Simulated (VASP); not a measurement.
# Ta2Bi4S7 (a cell with a defect) in VASP: a series of runs

Runs on Ta2Bi4S7 (a cell with a defect). Level: PBE. Tasks: single point.

Everything below comes from runs of VASP 6.6.1. Logs are shortened: lines on timing, memory, paths and dates and some standing lists are left out, and cuts for length are marked.

## Step 1: The cell of the first run

The cell holds a defect, 13 atoms: a = 3.916 Å, b = 7.084 Å, c = 11.935 Å, α = 95.29°, β = 80.29°, γ = 106.68°.

## Step 2: Single point, PBE

The input, INCAR:

```
SYSTEM = Ta2Bi4S7
ALGO     = Normal         ! electronic algorithm
EDIFF    = 1E-6           ! SCF threshold, eV
ENCUT    = 400            ! plane-wave cutoff, eV
GGA      = PE             ! functional
GGA_COMPAT= .FALSE.      
ISIF     = 2              ! what is computed and relaxed
ISMEAR   = -1             ! smearing method
LASPH    = .TRUE.         ! aspherical terms in the spheres
LCHARG   = .FALSE.        ! write CHGCAR
LREAL    = .FALSE.        ! projectors in reciprocal space
LWAVE    = .FALSE.        ! write WAVECAR
NBANDS   = 74             ! bands
NELM     = 120            ! most SCF steps
PREC     = Accurate       ! precision mode
SIGMA    = 0.05           ! smearing width, eV
```

The input, KPOINTS:

```
k-points
0
G
  4 2 2
  0 0 0
```

The input, POSCAR:

```
Ta2Bi4S7
1.0
   -0.0213890000      3.9164180000     -0.0083710000
    6.7967370000     -1.9955340000      0.0344790000
   -0.5029710000      1.9860310000    -11.7574360000
Ta Bi S
2 4 7
Direct
    0.9984620792      0.9968188750      0.9988938228
    1.0001637392      0.5053724675      0.5057175192
    0.2222350538      0.0844898650      0.6265033292
    0.7814587503      0.9139640322      0.3608071500
    0.3401085098      0.5612865573      0.8624841803
    0.6474053301      0.4417066309      0.1394840825
    0.6687270286      0.3088264853      0.9369824437
    0.3670049370      0.7135305967      0.0599516445
    0.0058092862      0.8307781075      0.8236499666
   -0.0402168393      0.1554935056      0.1725182187
    0.3754843794      0.1877433513      0.4313746656
    0.8546634577      0.3551641686      0.6702653808
    0.1669294413      0.6381351221      0.3174758421
```

Potentials or basis: VASP PAW PBE potentials, release 64 (Ta_pv, Bi_d, S).

On the command line:

```console
> cat potpaw_PBE.64/Ta_pv/POTCAR potpaw_PBE.64/Bi_d/POTCAR potpaw_PBE.64/S/POTCAR > POTCAR
> mpirun -np 1 vasp_std > vasp.out
```

OUTCAR:

```text
SYSTEM = Ta2Bi4S7
   EDIFF = 1E-6
   ENCUT = 400
   GGA = PE
   ISIF = 2
   ISMEAR = -1
   LASPH = .TRUE.
   LREAL = .FALSE.
   NELM = 120
   PREC = Accurate

 ion  position               nearest neighbor table
   1  0.998  0.997  0.999-  10 2.27   9 2.30   8 2.74   7 2.94   8 2.99   7 3.06
   2  0.000  0.505  0.506-  12 2.23  13 2.43  11 3.01  11 3.02
   3  0.222  0.084  0.627-  11 2.43  12 2.68  12 2.76   9 2.95   4 3.80   4 3.84
   4  0.781  0.914  0.361-  13 2.72  13 2.76  11 2.77  10 2.82  11 2.83   3 3.80   3 3.84
   5  0.340  0.561  0.862-   8 2.51   9 2.72   9 2.75   7 2.76   7 2.78  12 3.20  12 3.31   6 3.90

   6  0.647  0.442  0.139-   7 2.51  10 2.74   8 2.78  10 2.86   8 2.98  13 3.10  13 3.14   5 3.90

   7  0.669  0.309  0.937-   6 2.51   5 2.76   5 2.78   1 2.94   1 3.06
   8  0.367  0.714  0.060-   5 2.51   1 2.74   6 2.78   6 2.98   1 2.99
   9  0.006  0.831  0.824-   1 2.30   5 2.72   5 2.75   3 2.95
  10  0.960  0.155  0.173-   1 2.27   6 2.74   4 2.82   6 2.86
  11  0.375  0.188  0.431-   3 2.43   4 2.77   4 2.83   2 3.01   2 3.02
  12  0.855  0.355  0.670-   2 2.23   3 2.68   3 2.76   5 3.20   5 3.31
  13  0.167  0.638  0.317-   2 2.43   4 2.72   4 2.76   6 3.10   6 3.14

  LATTYP: Found a triclinic cell.
 ALAT       =     3.9164853522
 B/A-ratio  =     1.8086911012
 C/A-ratio  =     3.0426072597
 COS(alpha) =     0.0020597905
 COS(beta)  =     0.1596642678
 COS(gamma) =     0.2869529651

  Lattice vectors:

 A1 = (  -0.0213890000,   3.9164180000,  -0.0083710000)
 A2 = (  -6.7967370000,   1.9955340000,  -0.0344790000)
 A3 = (   0.4815820000,   1.9303870000,  11.7490650000)

Analysis of symmetry for initial positions (statically):
=====================================================================
 Subroutine PRICEL returns:
 Original cell was already a primitive cell.

 Routine SETGRP: Setting up the symmetry group for a
 triclinic supercell.

 Subroutine GETGRP returns: Found  1 space group operations
 (whereof  1 operations were pure point group operations)
 out of a pool of  2 trial point group operations.

The static configuration has the point symmetry C_1 .

Analysis of symmetry for dynamics (positions and initial velocities):
=====================================================================
 Subroutine PRICEL returns:
 Original cell was already a primitive cell.

 Routine SETGRP: Setting up the symmetry group for a
 triclinic supercell.

 Subroutine GETGRP returns: Found  1 space group operations
 (whereof  1 operations were pure point group operations)
 out of a pool of  2 trial point group operations.

The dynamic configuration has the point symmetry C_1 .

 Subroutine INISYM returns: Found  1 space group operations
 (whereof  1 operations are pure point group operations),
 and found     1 'primitive' translations

----------------------------------------------------------------------------------------

                                     Primitive cell

  volume of cell :     312.2967

  direct lattice vectors                    reciprocal lattice vectors
    -0.021389000  3.916418000 -0.008371000     0.074909172  0.255829983  0.040009500
     6.796737000 -1.995534000  0.034479000     0.147393199  0.000791777 -0.006171585
    -0.502971000  1.986031000-11.757436000     0.000378901 -0.000179823 -0.085099141

  length of vectors
     3.916485352  7.083712204 11.934596778     0.269557275  0.147524474  0.085100175

  position of ions in fractional coordinates (direct lattice)
     0.998462079  0.996818875  0.998893823
     0.000163739  0.505372468  0.505717519
     0.222235054  0.084489865  0.626503329
     0.781458750  0.913964032  0.360807150
     0.340108510  0.561286557  0.862484180
     0.647405330  0.441706631  0.139484082
     0.668727029  0.308826485  0.936982444
     0.367004937  0.713530597  0.059951645
     0.005809286  0.830778108  0.823649967
     0.959783161  0.155493506  0.172518219
     0.375484379  0.187743351  0.431374666
     0.854663458  0.355164169  0.670265381
     0.166929441  0.638135122  0.317475842

  ion indices of the primitive-cell ions
   primitive index   ion index
                 1           1
                 2           2
                 3           3
                 4           4
                 5           5
                 6           6
                 7           7
                 8           8
                 9           9
                10          10
                11          11
                12          12
                13          13

----------------------------------------------------------------------------------------

 KPOINTS: k-points

Automatic generation of k-mesh.
 Grid dimensions read from file:
 generate k-points for:    4    2    2

 Generating k-lattice:

  Cartesian coordinates                     Fractional coordinates (reciprocal lattice)
     0.018727293  0.063957496  0.010002375     0.250000000  0.000000000  0.000000000
     0.073696599  0.000395889 -0.003085792     0.000000000  0.500000000 -0.000000000
     0.000189451 -0.000089911 -0.042549571     0.000000000 -0.000000000  0.500000000

  Length of vectors
     0.067389319  0.073762237  0.042550087

  Shift w.r.t. Gamma in fractional coordinates (k-lattice)
     0.000000000  0.000000000  0.000000000

 Subroutine IBZKPT returns following result:
 ===========================================

 Found     12 irreducible k-points:

 Following reciprocal coordinates:
            Coordinates               Weight
  0.000000  0.000000  0.000000      1.000000
  0.250000 -0.000000 -0.000000      2.000000
  0.500000 -0.000000 -0.000000      1.000000
 -0.000000  0.500000  0.000000      1.000000
  0.250000  0.500000 -0.000000      2.000000
  0.500000  0.500000 -0.000000      1.000000
 -0.000000  0.000000  0.500000      1.000000
  0.250000 -0.000000  0.500000      2.000000
  0.500000  0.000000  0.500000      1.000000
  0.000000  0.500000  0.500000      1.000000
  0.250000  0.500000  0.500000      2.000000
  0.500000  0.500000  0.500000      1.000000
   k-points           NKPTS =     12   k-points in BZ     NKDIM =     12   number of bands    NBANDS=     74
   number of dos      NEDOS =    301   number of ions     NIONS =     13
   total plane-waves  NPLWV = 107520
   dimension x,y,z NGX =    28 NGY =   48 NGZ =   80
   dimension x,y,z NGXF=    56 NGYF=   96 NGZF=  160
   ions per type =               2   4   7
   NGX,Y,Z   is equivalent  to a cutoff of  11.89, 11.27, 11.14 a.u.
   NGXF,Y,Z  is equivalent  to a cutoff of  23.77, 22.53, 22.29 a.u.
 SYSTEM =  Ta2Bi4S7
   PREC   = accura    normal or accurate (medium, high low for compatibility)
   ISTART =      0    job   : 0-new  1-cont  2-samecut
   ICHARG =      2    charge: 1-file 2-atom 10-const
   ISPIN  =      1    spin polarized calculation?
   LNONCOLLINEAR =      F non collinear calculations
   LSORBIT =      F    spin-orbit coupling
   LASPH  =      T    aspherical Exc in radial PAW
   ENCUT  =  400.0 eV  29.40 Ry    5.42 a.u.   6.39 11.55 19.46*2*pi/ulx,y,z
   NELM   =    120;   NELMIN=  2; NELMDL= -5     # of ELM steps
   EDIFF  = 0.1E-05   stopping-criterion for ELM
   LREAL  =      F    real-space projection
   EDIFFG = 0.1E-04   stopping-criterion for IOM
   NSW    =      0    number of steps for IOM
   IBRION =     -1    ionic relax: 0-MD 1-quasi-New 2-CG
   NFREE  =      0    steps in history (QN), initial steepest desc. (CG)
   ISIF   =      2    stress and relaxation
   ISYM   =      2    0-nonsym 1-usesym 2-fastsym
   POTIM  = 0.5000    time-step for ionic-motion
   TEBEG  =    0.0;   TEEND  =   0.0 temperature during run
   PSTRESS=    0.0 pullay stress
   NELECT =     124.0000    total number of electrons
   NUPDOWN=      -1.0000    fix difference up-down
   EMIN   =  10.00;   EMAX   =-10.00  energy-range for DOS
   EFERMI =   0.00;   METHOD = LEGACY
   ISMEAR =    -1;   SIGMA  =   0.05  broadening in eV -4-tet -1-fermi 0-gaus
   EFERMI_NEDOS =   21; number of points for ismear=-14 and -15
   IALGO  =     38    algorithm
   IMIX   =      4    mixing-type and parameters
     AMIX     =   0.40;   BMIX     =  1.00
     AMIX_MAG =   1.60;   BMIX_MAG =  1.00
  volume/ion in A,a.u.               =      24.02       162.11
  Fermi-wavevector in a.u.,A,eV,Ry     =   1.203260  2.273832 19.698997  1.447835
  Thomas-Fermi vector in A             =   2.339019
   LORBIT       =      0    0 simple, 1 ext, 2 COOP (PROOUT), +10 PAW based schemes
   GGA     = PE    functional components
   LHFCALC =     F    Hartree Fock is set to
   AEXX    =    0.0000 exact exchange contribution
   IVDW    =     0    specifies the selected vdW correction
   LEPSILON=     F    determine dielectric tensor
   LRPA    =     F    only Hartree local field effects (RPA)
 non-spin polarized calculation
  energy-cutoff  :      400.00
  volume of cell :      312.30
 maximum number of plane-waves:      5727
 NGX is ok and might be reduce to    28
   NGX = 13   NGY = 23   NGZ = 39

 number of electron     123.9999996 magnetization

 Free energy of the ion-electron system (eV)
  ---------------------------------------------------
  ext. energy  EPLUGINS =         0.00000000
  ---------------------------------------------------
  free energy    TOTEN  =       -65.77729239 eV

  energy without entropy =      -65.67151765  energy(sigma->0) =      -65.72440502

 E-fermi :   6.7439     XC(G=0):  -9.9963

 val. band max:        6.7237627897   @ k =   0.2500   0.5000  -0.0000
 cond. band min:       6.7753394255   @ k =   0.2500   0.5000   0.5000
 fundamental gap:      0.0515766358
 Fermi energy:         6.7439413156

 k-point     1 :       0.0000    0.0000    0.0000
  band No.  band energies     occupation
      1     -28.9164      2.00000
      2     -28.8594      2.00000
      3     -28.8426      2.00000
      4     -28.7958      2.00000
      5     -28.7852      2.00000
      6     -28.6986      2.00000
[... 66 lines left out ...]
     73       8.5661      0.00000
     74       8.8561      0.00000
[... 845 lines left out ...]
     73       8.6663      0.00000
     74       8.8216      0.00000

------------------------ aborting loop because EDIFF is reached ----------------------------------------

  FORCE on cell =-STRESS in cart. coord.  units (eV):
  Direction    XX          YY          ZZ          XY          YZ          ZX
  --------------------------------------------------------------------------------------
  -------------------------------------------------------------------------------------
  Total        8.5871327      0.0520505     27.1540331     -1.8143180     -0.6662282      0.2123306
  in kB       44.0546105      0.2670347    139.3084745     -9.3080048     -3.4179542      1.0893208
  external PRESSURE =      61.2100399 kB  Pullay stress =       0.0000000 kB

 VOLUME and BASIS-vectors are now :
 -----------------------------------------------------------------------------
  energy-cutoff  :      400.00
  volume of cell :      312.30
      direct lattice vectors                 reciprocal lattice vectors
    -0.021389000  3.916418000 -0.008371000     0.074909172  0.255829983  0.040009500
     6.796737000 -1.995534000  0.034479000     0.147393199  0.000791777 -0.006171585
    -0.502971000  1.986031000-11.757436000     0.000378901 -0.000179823 -0.085099141

 POSITION                                       TOTAL-FORCE (eV/Angst)
 -----------------------------------------------------------------------------------
      6.25134      3.90504    -11.71842        -0.359203     -0.083316      0.374925
      3.18052     -0.00348     -5.92852         1.211850     -0.063349      2.007749
      0.25439      1.94602     -7.36502        -2.706066      0.133767     -1.371396
      6.01378      1.95325     -4.21720        -1.005303     -0.048021     -1.135966
      3.37384      1.92486    -10.12410        -0.148023      0.136296      1.798414
      2.91816      1.93109     -1.63017         0.383543     -0.162829     -1.882566
      1.61343      3.86362    -11.01146        -2.234042     -0.081389      0.315887
      4.81168      0.13254     -0.68335         2.054054     -0.136350     -0.087184
      5.23218      0.00070     -9.65542        -0.098840     -0.016572      0.854165
      0.94955      3.79125     -2.03104         0.536069      0.326200     -1.011925
      1.05104      1.95263     -5.06853         2.698403      0.184675      1.387670
      2.05855      3.96965     -7.87551         0.311360     -0.138389     -1.138638
      4.17398      0.01086     -3.71210        -0.643801     -0.050721     -0.111135
 -----------------------------------------------------------------------------------
    total drift:                               -0.000731     -0.000085     -0.001160

  FREE ENERGIE OF THE ION-ELECTRON SYSTEM (eV)
  ---------------------------------------------------
  free  energy   TOTEN  =       -65.7772923945 eV

  energy  without entropy=      -65.6715176541  energy(sigma->0) =      -65.72440502
```

Run time: 8.3 min. Hardware: 1 thread of Intel Xeon 8259CL, shared host; peak memory 0.4 GiB.

Results:

```
Free energy            : -65.7773 eV
Pressure               : 6.1 GPa
Largest force          : 3.040 eV/Å
Band gap on the k mesh : zero (bands 62 and 63 overlap by 0.13 eV)
```

Forces in eV/Å, atoms in the order of the input:
```
Ta  -0.359 -0.083  0.375
Ta   1.212 -0.063  2.008
Bi  -2.706  0.134 -1.371
Bi  -1.005 -0.048 -1.136
Bi  -0.148  0.136  1.798
Bi   0.384 -0.163 -1.883
S   -2.234 -0.081  0.316
S    2.054 -0.136 -0.087
S   -0.099 -0.017  0.854
S    0.536  0.326 -1.012
S    2.698  0.185  1.388
S    0.311 -0.138 -1.139
S   -0.644 -0.051 -0.111
```

Stress tensor (GPa, compression positive):
```
 4.41 -0.93  0.11
-0.93  0.03 -0.34
 0.11 -0.34 13.93
```

Levels at points of the mesh, in eV from the Fermi level:
```tsv
k point	band 60	band 61	band 62	band 63	band 64	band 65
(0.00, 0.00, 0.00)	-0.79	-0.73	-0.07	0.17	0.29	0.38
(0.50, 0.00, 0.00)	-0.40	-0.28	-0.14	-0.07	0.26	0.62
(0.00, 0.50, 0.00)	-1.10	-0.63	-0.33	-0.07	0.07	0.21
(0.50, 0.50, 0.00)	-0.42	-0.22	-0.07	0.15	0.35	0.52
(0.00, 0.00, 0.50)	-0.85	-0.69	-0.05	0.18	0.40	0.52
(0.50, 0.00, 0.50)	-0.41	-0.17	-0.08	0.07	0.29	0.45
(0.00, 0.50, 0.50)	-1.02	-0.75	-0.37	-0.10	0.10	0.39
(0.50, 0.50, 0.50)	-0.37	-0.25	-0.16	-0.04	0.34	0.60
```

Caveat: the k points lie up to 0.46 Å⁻¹ apart; spin-orbit coupling is left out, which moves the levels of the heavy elements.

## Step 3: Single point, PBE

The input, INCAR:

```
SYSTEM = Ta2Bi4S7
PREC = Accurate ; ENCUT = 400
EDIFF = 1E-6 ; ISMEAR = -1
SIGMA = 0.05 ; LREAL = .FALSE.
LASPH = .TRUE. ; NELM = 120
ALGO = Normal ; ISIF = 2
LWAVE = .FALSE. ; LCHARG = .FALSE.
GGA = PE ; NBANDS = 74
GGA_COMPAT = .FALSE.
```

The input, KPOINTS:

```
Automatic mesh
0
G
  4 2 2
  0 0 0
```

The input, POSCAR:

```
Ta2Bi4S7
1.0
   -0.0213890000      3.9164180000     -0.0083710000
    6.7967370000     -1.9955340000      0.0344790000
   -0.5029710000      1.9860310000    -11.7574360000
Ta Bi S
2 4 7
Direct
    1.0013137236      0.9993058001      0.9977108162
    1.0051948232      0.5057643586      0.5089542281
    0.2197347033      0.0828232800      0.6233264859
    0.7875377993      0.9124224896      0.3578040260
    0.3311964795      0.5582855066      0.8630076047
    0.6402129641      0.4421724607      0.1472955874
    0.6447790602      0.2914970690      0.9356339326
    0.4204771516      0.7504976428      0.0524414161
    0.0132275551      0.8359674602      0.8134962924
   -0.0802678604      0.1384416480      0.1787326124
    0.4035056406      0.2165755437      0.4257768924
    0.8577612862      0.3494985504      0.6721382996
    0.1760764768      0.6283830817      0.3083606055
```

Potentials or basis: VASP PAW PBE potentials, release 64 (Ta_pv, Bi_d, S).

On the command line:

```console
> cat potpaw_PBE.64/Ta_pv/POTCAR potpaw_PBE.64/Bi_d/POTCAR potpaw_PBE.64/S/POTCAR > POTCAR
> mpirun -np 1 vasp_std > vasp.out
```

OUTCAR:

```text
SYSTEM = Ta2Bi4S7
   PREC = Accurate
   ENCUT = 400
   EDIFF = 1E-6
   ISMEAR = -1
   LREAL = .FALSE.
   LASPH = .TRUE.
   NELM = 120
   ISIF = 2
   GGA = PE

 ion  position               nearest neighbor table
   1  0.001  0.999  0.998-  10 2.30   9 2.39   8 2.47   7 2.80   8 2.91   7 3.01
   2  0.005  0.506  0.509-  12 2.24  13 2.54  11 2.89  11 2.92   3 3.76
   3  0.220  0.083  0.623-  11 2.53  12 2.64  12 2.78   9 2.86   2 3.76   4 3.78   4 3.86
   4  0.788  0.912  0.358-  10 2.68  13 2.76  13 2.82  11 2.91  11 2.95   3 3.78   3 3.86
   5  0.331  0.558  0.863-   8 2.55   9 2.76   7 2.80   9 2.83   7 2.85  12 3.17  12 3.34
[... 1149 lines left out ...]
  energy-cutoff  :      400.00
  volume of cell :      312.30
      direct lattice vectors                 reciprocal lattice vectors
    -0.021389000  3.916418000 -0.008371000     0.074909172  0.255829983  0.040009500
     6.796737000 -1.995534000  0.034479000     0.147393199  0.000791777 -0.006171585
    -0.502971000  1.986031000-11.757436000     0.000378901 -0.000179823 -0.085099141

 POSITION                                       TOTAL-FORCE (eV/Angst)
 -----------------------------------------------------------------------------------
      6.29017     -0.00752    -11.69608        -0.368527      0.429624      0.632597
      3.18145      0.02187     -5.96660         1.067168     -0.084253      2.544063
      0.24471      1.93324     -7.32771        -2.536922      0.146099     -0.271953
      6.00469      1.97417     -4.18199        -1.015070      0.021054     -1.486768
      3.35337      1.89699    -10.13028         0.117294      0.118082      1.243360
      2.91755      1.91750     -1.72193         0.241550     -0.112996     -0.899845
      1.49684      3.80173    -10.99600        -1.685620     -0.085059     -0.537773
      5.06556      0.25327     -0.59422         1.232545     -0.632572      0.097304
      5.27240     -0.00077     -9.53592        -0.194379     -0.011648      0.050836
      0.83138      3.68076     -2.10436         0.838230      0.303842      0.051045
      1.24922      1.99372     -5.00196         2.125933      0.161128      0.350405
      2.01904      3.99680     -7.89775         0.524120     -0.207137     -0.866295
      4.11209      0.04804     -3.60534        -0.346321     -0.046163     -0.906975
 -----------------------------------------------------------------------------------
    total drift:                                0.000392     -0.000334      0.000427

  FREE ENERGIE OF THE ION-ELECTRON SYSTEM (eV)
  ---------------------------------------------------
  free  energy   TOTEN  =       -66.8499700153 eV

  energy  without entropy=      -66.7416187189  energy(sigma->0) =      -66.79579437
```

stdout:

```text
POSCAR found type information on POSCAR TaBiS
 POSCAR found :  3 types and      13 ions
 scaLAPACK will be used
 LDA part: xc-table for (Slater+PW92), standard interpolation
 POSCAR, INCAR and KPOINTS ok, starting setup
 FFT: planning ... GRIDC
 FFT: planning ... GRID_SOFT
 FFT: planning ... GRID
 WAVECAR not read
 entering main loop
```

Run time: 9.7 min. Hardware: 1 thread of Intel Xeon 8259CL, shared host; peak memory 0.4 GiB.

What came out:

| Quantity | Value |
| --- | --- |
| Free energy | -66.8500 eV |
| Pressure | 3.3 GPa |
| Largest force | 2.760 eV/Å |
| Band gap on the k mesh | zero (bands 62 and 63 overlap by 0.07 eV) |

Forces in eV/Å, atoms in the order of the input:
```
Ta  -0.369  0.430  0.633
Ta   1.067 -0.084  2.544
Bi  -2.537  0.146 -0.272
Bi  -1.015  0.021 -1.487
Bi   0.117  0.118  1.243
Bi   0.242 -0.113 -0.900
S   -1.686 -0.085 -0.538
S    1.233 -0.633  0.097
S   -0.194 -0.012  0.051
S    0.838  0.304  0.051
S    2.126  0.161  0.350
S    0.524 -0.207 -0.866
S   -0.346 -0.046 -0.907
```

Caveat: the k points lie up to 0.46 Å⁻¹ apart; spin-orbit coupling is left out, which moves the levels of the heavy elements.
